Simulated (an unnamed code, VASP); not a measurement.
**One calculation of AlB2As3, two programs**

INCAR

```
PREC     = Accurate       # precision mode
ENCUT    = 520            # plane-wave cutoff, eV
EDIFF    = 1E-6           # SCF threshold, eV
ISMEAR   = 0              # smearing method
SIGMA    = 0.1            # smearing width, eV
LREAL    = F              # projectors in reciprocal space
LASPH    = T              # aspherical terms in the spheres
NELM     = 80             # most SCF steps
ALGO     = Normal         # electronic algorithm
ISIF     = 2              # what is computed and relaxed
LWAVE    = F              # write WAVECAR
LCHARG   = T              # write CHGCAR
GGA      = PE             # functional
LELF     = T              # ELF
LVHAR    = T            
NBANDS   = 21             # bands
```

The input KPOINTS:

```
Automatic mesh
0
Gamma
  4 4 4
```

File POSCAR:

```
AlB2As3
1.0
   -2.8849252800      2.8849252800      3.4746200800
    2.8849252800     -2.8849252800      3.4746200800
    2.8849252800      2.8849252800     -3.4746200800
Al B As
1 2 3
Direct
    0.0000000000      0.0000000000      0.0000000000
    0.5000000000      0.0000000000      0.5000000000
    0.0000000000      0.5000000000      0.5000000000
    0.7500000000      0.2500000000      0.5000000000
    0.2500000000      0.7500000000      0.5000000000
    0.5000000000      0.5000000000      0.0000000000
```

Input for the unnamed code:

```yaml
crystal:
  lattice:
    - [-2.88492528, 2.88492528, 3.47462008]
    - [2.88492528, -2.88492528, 3.47462008]
    - [2.88492528, 2.88492528, -3.47462008]
  atoms:
    - { symbol: Al, position: [0.0, 0.0, 0.0] }
    - { symbol: B, position: [0.5, 0.0, 0.5] }
    - { symbol: B, position: [0.0, 0.5, 0.5] }
    - { symbol: As, position: [0.75, 0.25, 0.5] }
    - { symbol: As, position: [0.25, 0.75, 0.5] }
    - { symbol: As, position: [0.5, 0.5, 0.0] }
basis:
  ecutwfc: 420
kpoints:
  mp_grid: { grid: [4, 4, 4] }
hamiltonian:
  xc: pbe
scf:
  occupations: { method: gaussian, width: 0.1 }
  lower_state_search: "off"
output:
  forces: true
  stress: true
  eigenvalues: true
```

Alike in both runs: task single point; functional PBE; k mesh 4 × 4 × 4; occupations gaussian, width 0.1 eV; no spin polarisation.

|  | VASP | unnamed code |
| --- | --- | --- |
| version | VASP 6.6.1 | unnamed code |
| potentials or method | VASP PAW PBE potentials, release 64 (Al, B, As) | scalar-relativistic, plane waves, PAW |
| plane-wave cutoff (eV) | 520 | 420 |
| valence electrons in the cell | 24 | 54 |

|  | VASP | unnamed code | unnamed code less VASP |
| --- | --- | --- | --- |
| gap on the k mesh at the Fermi level (eV) | none | none | - |
| pressure (GPa) | 7.2 | 6.7 | -0.55 |
| traceless stress, the component that is largest in VASP (GPa) | 20.31 | 19.25 | -1.054 |

A gap of «none» marks a metal or a gap that the smearing closes. The functional is the same, so the differences come from potentials, cutoffs and numerics. VASP's potentials hold 24 valence electrons a cell and the unnamed code's 54, so a difference there can come from the potentials and not from the codes.

The k mesh is coarse, so the values compare programs but aren't converged.

How long it took:

- unnamed code: 3.3 s of wall time on 1 thread of an Arm Neoverse V1, started by `dft run input.yaml --threads 1 --pin off --max-ram 2560MiB --backend cpu --events-out ev --progress --plain --runs-dir out`.

Each run was timed once on a host shared with other jobs, which can slow it. A time includes anything else that the run computed. The unnamed code was a development build.
